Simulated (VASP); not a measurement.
# AlC (P-3m1) in VASP: further runs

Runs on AlC. Level: PBE. Tasks: single point, relaxation of cell and atoms.

Everything below comes from runs of VASP 6.6.1. Logs are shortened: lines on timing, memory, paths and dates and some standing lists are left out, and cuts for length are marked.

**1. The cell of the first run**

Symmetry: P-3m1, No. 164, trigonal system. The conventional cell has a = 2.559 Å, b = 2.559 Å, c = 10.001 Å, α = 90.00°, β = 90.00°, γ = 120.00°. Al (site symmetry 3m) has 9 Al at 2.56 to 2.95 Å within 3.4 Å. C (site symmetry 3m) has 3 C at 1.48 Å within 2.0 Å.

**2. Single point, PBE**

INCAR

```
PREC     = Accurate       # precision mode
ENCUT    = 600            # plane-wave cutoff, eV
EDIFF    = 1E-6           # SCF threshold, eV
ISMEAR   = 0              # smearing method
SIGMA    = 0.1            # smearing width, eV
LREAL    = False          # projectors in reciprocal space
LASPH    = True           # aspherical terms in the spheres
NELM     = 120            # most SCF steps
ALGO     = Normal         # electronic algorithm
ISIF     = 2              # what is computed and relaxed
LWAVE    = False          # write WAVECAR
LCHARG   = False          # write CHGCAR
GGA      = PE             # functional
NBANDS   = 15             # bands
GGA_COMPAT= False
```

KPOINTS

```
regular mesh
0
Gamma
  6 6 2
```

POSCAR

```
AlC
1.0
    2.5587953308      0.0000000000      0.0000000000
   -1.2793976654      2.2159817595      0.0000000000
    0.0000000000      0.0000000000     10.0005336353
Al C
2 2
Direct
    0.3333333333      0.6666666667      0.3723544365
    0.6666666667      0.3333333333      0.6276455635
    0.3333333333      0.6666666667      0.0000035885
    0.6666666667      0.3333333333      0.9999964115
```

Potentials or basis: VASP PAW PBE potentials, release 64 (Al, C).

The run is started by

```console
> cat potpaw_PBE.64/Al/POTCAR potpaw_PBE.64/C/POTCAR > POTCAR
> mpirun -np 1 vasp_std > vasp.out
```

OUTCAR:

```text
PREC = Accurate
   ENCUT = 600
   EDIFF = 1E-6
   ISMEAR = 0
   LREAL = False
   LASPH = True
   NELM = 120
   ISIF = 2
   GGA = PE

 ion  position               nearest neighbor table
   1  0.333  0.667  0.372-   2 2.95   2 2.95   2 2.95
   2  0.667  0.333  0.628-   1 2.95   1 2.95   1 2.95
   3  0.333  0.667  0.000-   4 1.48   4 1.48   4 1.48
   4  0.667  0.333  1.000-   3 1.48   3 1.48   3 1.48

  LATTYP: Found a hexagonal cell.
 ALAT       =     2.5587953308
 C/A-ratio  =     3.9082975942

  Lattice vectors:

 A1 = (   2.5587953308,   0.0000000000,   0.0000000000)
 A2 = (  -1.2793976654,   2.2159817595,   0.0000000000)
 A3 = (   0.0000000000,   0.0000000000,  10.0005336353)

Analysis of symmetry for initial positions (statically):
=====================================================================
 Subroutine PRICEL returns:
 Original cell was already a primitive cell.

 Routine SETGRP: Setting up the symmetry group for a
 hexagonal supercell.

 Subroutine GETGRP returns: Found 12 space group operations
 (whereof 12 operations were pure point group operations)
 out of a pool of 24 trial point group operations.

The static configuration has the point symmetry D_3d.

Analysis of symmetry for dynamics (positions and initial velocities):
=====================================================================
 Subroutine PRICEL returns:
 Original cell was already a primitive cell.

 Routine SETGRP: Setting up the symmetry group for a
 hexagonal supercell.

 Subroutine GETGRP returns: Found 12 space group operations
 (whereof 12 operations were pure point group operations)
 out of a pool of 24 trial point group operations.

The dynamic configuration has the point symmetry D_3d.

 Subroutine INISYM returns: Found 12 space group operations
 (whereof 12 operations are pure point group operations),
 and found     1 'primitive' translations

----------------------------------------------------------------------------------------

                                     Primitive cell

  volume of cell :      56.7055

  direct lattice vectors                    reciprocal lattice vectors
     2.558795331  0.000000000  0.000000000     0.390808904  0.225633626  0.000000000
    -1.279397665  2.215981759  0.000000000     0.000000000  0.451267252  0.000000000
     0.000000000  0.000000000 10.000533635     0.000000000  0.000000000  0.099994664

  length of vectors
     2.558795331  2.558795331 10.000533635     0.451267252  0.451267252  0.099994664

  position of ions in fractional coordinates (direct lattice)
     0.333333333  0.666666667  0.372354436
     0.666666667  0.333333333  0.627645564
     0.333333333  0.666666667  0.000003589
     0.666666667  0.333333333  0.999996411

  ion indices of the primitive-cell ions
   primitive index   ion index
                 1           1
                 2           2
                 3           3
                 4           4

----------------------------------------------------------------------------------------

 KPOINTS: regular mesh

Automatic generation of k-mesh.
 Grid dimensions read from file:
 generate k-points for:    6    6    2

 Generating k-lattice:

  Cartesian coordinates                     Fractional coordinates (reciprocal lattice)
     0.065134817  0.037605604  0.000000000     0.166666667  0.000000000  0.000000000
     0.000000000  0.075211209  0.000000000     0.000000000  0.166666667  0.000000000
     0.000000000  0.000000000  0.049997332     0.000000000  0.000000000  0.500000000

  Length of vectors
     0.075211209  0.075211209  0.049997332

  Shift w.r.t. Gamma in fractional coordinates (k-lattice)
     0.000000000  0.000000000  0.000000000

 Subroutine IBZKPT returns following result:
 ===========================================

 Found     14 irreducible k-points:

 Following reciprocal coordinates:
            Coordinates               Weight
  0.000000  0.000000  0.000000      1.000000
  0.166667 -0.000000  0.000000      6.000000
  0.333333  0.000000  0.000000      6.000000
  0.500000  0.000000  0.000000      3.000000
  0.166667  0.166667  0.000000      6.000000
  0.333333  0.166667  0.000000     12.000000
  0.333333  0.333333  0.000000      2.000000
  0.000000  0.000000  0.500000      1.000000
  0.166667 -0.000000  0.500000      6.000000
  0.333333  0.000000  0.500000      6.000000
  0.500000  0.000000  0.500000      3.000000
  0.166667  0.166667  0.500000      6.000000
  0.333333  0.166667  0.500000     12.000000
  0.333333  0.333333  0.500000      2.000000
   k-points           NKPTS =     14   k-points in BZ     NKDIM =     14   number of bands    NBANDS=     15
   number of dos      NEDOS =    301   number of ions     NIONS =      4
   total plane-waves  NPLWV =  32000
   dimension x,y,z NGX =    20 NGY =   20 NGZ =   80
   dimension x,y,z NGXF=    40 NGYF=   40 NGZF=  160
   ions per type =               2   2
   NGX,Y,Z   is equivalent  to a cutoff of  12.99, 12.99, 13.30 a.u.
   NGXF,Y,Z  is equivalent  to a cutoff of  25.99, 25.99, 26.60 a.u.
 SYSTEM =  unknown system
   PREC   = accura    normal or accurate (medium, high low for compatibility)
   ISTART =      0    job   : 0-new  1-cont  2-samecut
   ICHARG =      2    charge: 1-file 2-atom 10-const
   ISPIN  =      1    spin polarized calculation?
   LNONCOLLINEAR =      F non collinear calculations
   LSORBIT =      F    spin-orbit coupling
   LASPH  =      T    aspherical Exc in radial PAW
   ENCUT  =  600.0 eV  44.10 Ry    6.64 a.u.   5.11  5.11 19.97*2*pi/ulx,y,z
   NELM   =    120;   NELMIN=  2; NELMDL= -5     # of ELM steps
   EDIFF  = 0.1E-05   stopping-criterion for ELM
   LREAL  =      F    real-space projection
   EDIFFG = 0.1E-04   stopping-criterion for IOM
   NSW    =      0    number of steps for IOM
   IBRION =     -1    ionic relax: 0-MD 1-quasi-New 2-CG
   NFREE  =      0    steps in history (QN), initial steepest desc. (CG)
   ISIF   =      2    stress and relaxation
   ISYM   =      2    0-nonsym 1-usesym 2-fastsym
   POTIM  = 0.5000    time-step for ionic-motion
   TEBEG  =    0.0;   TEEND  =   0.0 temperature during run
   PSTRESS=    0.0 pullay stress
   NELECT =      14.0000    total number of electrons
   NUPDOWN=      -1.0000    fix difference up-down
   EMIN   =  10.00;   EMAX   =-10.00  energy-range for DOS
   EFERMI =   0.00;   METHOD = LEGACY
   ISMEAR =     0;   SIGMA  =   0.10  broadening in eV -4-tet -1-fermi 0-gaus
   EFERMI_NEDOS =   21; number of points for ismear=-14 and -15
   IALGO  =     38    algorithm
   IMIX   =      4    mixing-type and parameters
     AMIX     =   0.40;   BMIX     =  1.00
     AMIX_MAG =   1.60;   BMIX_MAG =  1.00
  volume/ion in A,a.u.               =      14.18        95.67
  Fermi-wavevector in a.u.,A,eV,Ry     =   1.027013  1.940773 14.350818  1.054755
  Thomas-Fermi vector in A             =   2.160936
   LORBIT       =      0    0 simple, 1 ext, 2 COOP (PROOUT), +10 PAW based schemes
   GGA     = PE    functional components
   LHFCALC =     F    Hartree Fock is set to
   AEXX    =    0.0000 exact exchange contribution
   IVDW    =     0    specifies the selected vdW correction
   LEPSILON=     F    determine dielectric tensor
   LRPA    =     F    only Hartree local field effects (RPA)
 non-spin polarized calculation
 Gauss-broadening in eV      SIGMA  =   0.10
  energy-cutoff  :      600.00
  volume of cell :       56.71
 maximum number of plane-waves:      1910
   NGX = 11   NGY = 11   NGZ = 39

 number of electron      14.0000001 magnetization

 Free energy of the ion-electron system (eV)
  ---------------------------------------------------
  ext. energy  EPLUGINS =         0.00000000
  ---------------------------------------------------
  free energy    TOTEN  =       -24.80642377 eV

  energy without entropy =      -24.78245771  energy(sigma->0) =      -24.79444074

 E-fermi :   5.3197     XC(G=0):  -9.5858

 val. band max:        5.2951105089   @ k =   0.3333   0.3333   0.5000
 cond. band min:       5.7434939666   @ k =   0.3333   0.3333   0.0000
 fundamental gap:      0.4483834577
 Fermi energy:         5.3197056916

 k-point     1 :       0.0000    0.0000    0.0000
  band No.  band energies     occupation
      1     -13.2759      2.00000
      2      -5.2857      2.00000
      3      -2.9620      2.00000
      4      -1.4653      2.00000
      5       1.8616      2.00000
      6       2.3248      2.00000
      7       2.3248      2.00000
      8       6.9044      0.00000
      9      10.0566      0.00000
     10      12.9965      0.00000
     11      12.9965      0.00000
     12      15.4611      0.00000
     13      15.5053      0.00000
     14      16.4539      0.00000
     15      17.8804      0.00000

 k-point     2 :       0.1667   -0.0000    0.0000
  band No.  band energies     occupation
      1     -12.6631      2.00000
      2      -4.4568      2.00000
      3      -2.1495      2.00000
      4      -0.7432      2.00000
      5       0.1290      2.00000
      6       1.3141      2.00000
      7       2.6479      2.00000
      8       7.6470      0.00000
      9      10.7734      0.00000
     10      12.8490      0.00000
     11      13.6997      0.00000
     12      14.3482      0.00000
     13      15.2685      0.00000
     14      16.1292      0.00000
     15      16.9479      0.00000
[... 185 lines left out ...]
      3      -2.2417      2.00000
      4       0.3425      2.00000
      5       2.6072      2.00000
      6       2.8532      2.00000
      7       5.2660      1.55245
      8       7.2784      0.00000
      9       7.4401      0.00000
     10       7.7594      0.00000
     11      10.1162      0.00000
     12      11.7802      0.00000
     13      12.1112      0.00000
     14      13.0181      0.00000
     15      14.2059      0.00000

 k-point    14 :       0.3333    0.3333    0.5000
  band No.  band energies     occupation
      1      -6.8867      2.00000
      2      -6.8867      2.00000
      3      -4.3878      2.00000
      4       3.7877      2.00000
      5       4.1067      2.00000
      6       4.1067      2.00000
      7       5.2951      1.27203
      8       5.2951      1.27203
      9       5.7515      0.00000
     10       8.1440      0.00000
     11       8.1440      0.00000
     12      11.3537      0.00000
     13      11.3537      0.00000
     14      11.5677      0.00000
     15      15.6812      0.00000

------------------------ aborting loop because EDIFF is reached ----------------------------------------

  FORCE on cell =-STRESS in cart. coord.  units (eV):
  Direction    XX          YY          ZZ          XY          YZ          ZX
  --------------------------------------------------------------------------------------
  -------------------------------------------------------------------------------------
  Total        0.5524175      0.5524175     -0.5473226      0.0000000      0.0000000      0.0000000
  in kB       15.6082098     15.6082098    -15.4642581      0.0000000      0.0000000      0.0000000
  external PRESSURE =       5.2507205 kB  Pullay stress =       0.0000000 kB

 VOLUME and BASIS-vectors are now :
 -----------------------------------------------------------------------------
  energy-cutoff  :      600.00
  volume of cell :       56.71
      direct lattice vectors                 reciprocal lattice vectors
     2.558795331  0.000000000  0.000000000     0.390808904  0.225633626  0.000000000
    -1.279397665  2.215981759  0.000000000     0.000000000  0.451267252  0.000000000
     0.000000000  0.000000000 10.000533635     0.000000000  0.000000000  0.099994664

 POSITION                                       TOTAL-FORCE (eV/Angst)
 -----------------------------------------------------------------------------------
     -0.00000      1.47732      3.72374        -0.000000     -0.000000      0.293201
      1.27940      0.73866      6.27679        -0.000000      0.000000     -0.293201
     -0.00000      1.47732      0.00004         0.000000      0.000000      0.026105
      1.27940      0.73866     10.00050        -0.000000     -0.000000     -0.026105
 -----------------------------------------------------------------------------------
    total drift:                                0.000000      0.000000      0.000000

  FREE ENERGIE OF THE ION-ELECTRON SYSTEM (eV)
  ---------------------------------------------------
  free  energy   TOTEN  =       -24.8064237653 eV

  energy  without entropy=      -24.7824577125  energy(sigma->0) =      -24.79444074
```

It took 14 s on 1 thread of Intel Xeon 8481C, shared host; peak memory 0.17 GiB.

What came out:

```yaml
Free_energy: -24.8064 eV
Pressure: 0.5 GPa
Largest_force: 0.293 eV/Å
Band_gap_on_the_k_mesh: zero (bands 7 and 8 overlap by 0.27 eV)
```

Forces in eV/Å, atoms in the order of the input:
```
Al   0.000  0.000  0.293
Al   0.000  0.000 -0.293
C    0.000  0.000  0.026
C    0.000  0.000 -0.026
```

Caveat: the k points lie up to 0.47 Å⁻¹ apart.

**3. Relaxation of cell and atoms, PBE**

This run uses another cell than the first one, of 13.46 Å³/atom.

INCAR

```
PREC     = Accurate       # precision mode
ENCUT    = 1300           # plane-wave cutoff, eV
EDIFF    = 1E-7           # SCF threshold, eV
ISMEAR   = 0              # smearing method
SIGMA    = 0.2            # smearing width, eV
LREAL    = F              # projectors in reciprocal space
LASPH    = T              # aspherical terms in the spheres
NELM     = 120            # most SCF steps
ALGO     = Normal         # electronic algorithm
ISIF     = 3              # what is computed and relaxed
LWAVE    = F              # write WAVECAR
LCHARG   = F              # write CHGCAR
GGA      = PE             # functional
IBRION   = 2              # ionic algorithm
NSW      = 36             # ionic steps
EDIFFG   = -0.08          # ionic threshold
GGA_COMPAT= F            
NELMIN   = 4
```

KPOINTS

```
Automatic mesh
0
Gamma
  8 8 2
```

POSCAR

```
AlC
1.0
    2.6000000000      0.0000000000      0.0000000000
   -1.3000000000      2.2516660500      0.0000000000
    0.0000000000      0.0000000000      9.2000000000
Al C
2 2
Direct
    0.3333333300      0.6666666700      0.3530000000
    0.6666666700      0.3333333300      0.6470000000
    0.3333333300      0.6666666700      0.0000000000
    0.6666666700      0.3333333300      0.0000000000
```

Potentials or basis: VASP PAW PBE potentials, release 64 (Al, C_h).

The run is started by

```console
> cat potpaw_PBE.64/Al/POTCAR potpaw_PBE.64/C_h/POTCAR > POTCAR
> mpirun -np 1 vasp_std > vasp.out
```

Run time: 4.5 min. Hardware: 1 thread of AMD EPYC 9R45 (Zen 5), shared host; peak memory 0.33 GiB.

The run converged. Its results:

```yaml
Free_energy: -24.8945 eV
Relaxed_volume: 14.95 Å³/atom
Relaxed_cell: a = 2.559 Å, b = 2.559 Å, c = 10.542 Å, α = 90.00°, β = 90.00°, γ = 120.00°
Space_group_after_relaxing_to_0.1_Å: P-3m1 (No. 164)
Energy_gained_by_relaxing: 36.8 meV/atom
Ionic_steps: 14
Pressure_after_relaxing: -0.1 GPa
Largest_force_after_relaxing: 0.080 eV/Å
Band_gap_on_the_k_mesh: zero (bands 7 and 8 overlap by 1.65 eV)
```

Forces in eV/Å, atoms in the order of the input:
```
Al   0.000  0.000  0.040
Al   0.000  0.000 -0.040
C    0.000  0.000 -0.080
C    0.000  0.000  0.080
```

Step by step:
| step | energy change (eV) | largest force (eV/Å) | pressure (GPa) | volume (Å³) |
| --- | --- | --- | --- | --- |
| 1 | 0.0000 | 0.4029 | -5.66 | 53.86 |
| 2 | 0.0213 | 0.3958 | 9.14 | 50.22 |
| 3 | -0.0516 | 0.4017 | 0.54 | 52.15 |
| 4 | -0.0654 | 0.3273 | 0.61 | 52.24 |
| 5 | -0.0895 | 0.1984 | 0.96 | 52.50 |
| 6 | -0.0910 | 0.2567 | 1.15 | 52.59 |
| 7 | -0.1019 | 0.0747 | 0.93 | 53.13 |
| 8 | -0.1122 | 0.4416 | 0.46 | 54.55 |
| 9 | -0.1213 | 0.3802 | 0.55 | 55.10 |
| 10 | -0.1385 | 0.1871 | 0.91 | 56.75 |
| 11 | -0.1402 | 0.2341 | 1.85 | 60.02 |
| 12 | -0.1438 | 0.0616 | 1.45 | 58.67 |
| 13 | -0.1461 | 0.0906 | -0.98 | 60.49 |
| 14 | -0.1473 | 0.0799 | -0.10 | 59.81 |

Final structure:
```yaml
crystal:
  lattice:
    - [2.55942, 0.00000, 0.00000]
    - [-1.27971, 2.21653, 0.00000]
    - [0.00000, 0.00000, 10.54241]
  atoms:
    - { symbol: Al, position: [0.33333, 0.66667, 0.37851] }
    - { symbol: Al, position: [0.66667, 0.33333, 0.62149] }
    - { symbol: C, position: [0.33333, 0.66667, 0.00026] }
    - { symbol: C, position: [0.66667, 0.33333, 0.99974] }
```

Levels at points of the mesh, in eV from the Fermi level:
| k point | band 3 | band 4 | band 5 | band 6 | band 7 | band 8 | band 9 | band 10 | band 11 |
| --- | --- | --- | --- | --- | --- | --- | --- | --- | --- |
| (0.00, 0.00, 0.00) | -8.61 | -7.49 | -3.90 | -3.71 | -3.71 | 0.83 | 3.76 | 6.97 | 6.97 |
| (0.50, 0.00, 0.00) | -6.75 | -4.09 | -3.72 | -2.86 | -1.51 | -0.64 | 0.94 | 3.10 | 3.31 |
| (0.00, 0.00, 0.50) | -8.52 | -7.64 | -3.71 | -3.71 | -3.71 | 0.28 | 5.27 | 6.97 | 6.97 |
| (0.50, 0.00, 0.50) | -6.75 | -4.09 | -3.73 | -2.82 | -1.49 | -0.69 | 0.86 | 3.21 | 3.47 |

Caveat: the relaxation stopped at a loose force limit of 0.08 eV/Å, so its end isn't a converged minimum.

**4. Single point, PBE**

INCAR

```
SYSTEM = AlC
PREC = Accurate ; ENCUT = 600
EDIFF = 1E-6 ; ISMEAR = 0
SIGMA = 0.2 ; LREAL = .FALSE.
LASPH = .TRUE. ; NELM = 120
ALGO = Normal ; ISIF = 2
LWAVE = .FALSE. ; LCHARG = .FALSE.
GGA = PE ; NBANDS = 15
GGA_COMPAT = .FALSE.
```

KPOINTS

```
regular mesh
0
G
  8 8 2
  0 0 0
```

POSCAR

```
AlC
1.0
    2.5587953308      0.0000000000      0.0000000000
   -1.2793976654      2.2159817595      0.0000000000
    0.0000000000      0.0000000000     10.0005336353
Al C
2 2
Direct
    0.3333333333      0.6666666667      0.3723544365
    0.6666666667      0.3333333333      0.6276455635
    0.3333333333      0.6666666667      0.0000035885
    0.6666666667      0.3333333333     -0.0000035885
```

Potentials or basis: VASP PAW PBE potentials, release 64 (Al, C).

The run is started by

```console
> cat potpaw_PBE.64/Al/POTCAR potpaw_PBE.64/C/POTCAR > POTCAR
> mpirun -np 1 vasp_std > vasp.out
```

Wall time 15 s (1 thread of Intel Xeon (Emerald Rapids), shared host); peak memory 0.17 GiB.

It converged, with:

```yaml
Free_energy: -24.8617 eV
Pressure: 0.3 GPa
Largest_force: 0.025 eV/Å
Band_gap_on_the_k_mesh: zero (bands 7 and 8 overlap by 1.64 eV)
```

Forces in eV/Å, atoms in the order of the input:
```
Al   0.000  0.000  0.025
Al   0.000  0.000 -0.025
C    0.000  0.000  0.021
C    0.000  0.000 -0.021
```

Stress tensor (GPa, compression positive):
```
0.15 0.00 0.00
0.00 0.15 0.00
0.00 0.00 0.58
```

Levels at points of the mesh, in eV from the Fermi level:
```tsv
k point	band 4	band 5	band 6	band 7	band 8	band 9	band 10	band 11
(0.00, 0.00, 0.00)	-7.42	-3.90	-3.71	-3.71	1.13	4.22	6.97	6.97
(0.50, 0.00, 0.00)	-4.11	-3.73	-2.93	-1.53	-0.57	0.93	3.09	3.30
(0.00, 0.00, 0.50)	-7.72	-3.71	-3.71	-3.57	0.36	5.93	6.97	6.97
(0.50, 0.00, 0.50)	-4.11	-3.77	-2.86	-1.48	-0.69	0.77	3.30	3.59
```

**5. The runs side by side**

```tsv
task	potentials or basis	cell	k mesh	cutoff (eV)	smearing	gap on the mesh (eV)	pressure (GPa)	largest force (eV/Å)
single point	VASP PAW PBE potentials, release 64 (Al, C)	a = 2.559, b = 2.559, c = 10.001 Å, angles 90.0, 90.0, 120.0°, 4 atoms, atomic positions A	6 × 6 × 2	600	gaussian 0.1 eV	none	0.5	0.29
relaxation of cell and atoms	VASP PAW PBE potentials, release 64 (Al, C_h)	relaxed from a = 2.600, b = 2.600, c = 9.200 Å, angles 90.0, 90.0, 120.0°, 4 atoms, atomic positions B	8 × 8 × 2	1300	gaussian 0.2 eV	none	-0.1	0.08
single point	VASP PAW PBE potentials, release 64 (Al, C)	a = 2.559, b = 2.559, c = 10.001 Å, angles 90.0, 90.0, 120.0°, 4 atoms, atomic positions A	8 × 8 × 2	600	gaussian 0.2 eV	none	0.3	0.02
```

Alike in all rows: level PBE; no spin polarisation.

Caveats: some runs use coarse meshes; the relaxation stopped at a loose force limit of 0.08 eV/Å, so its end isn't a converged minimum (at least some runs).

Absolute energies hang on the potentials; compare differences alone.

The gap in the log of VASP goes by the Fermi energy; the results here count the filled bands.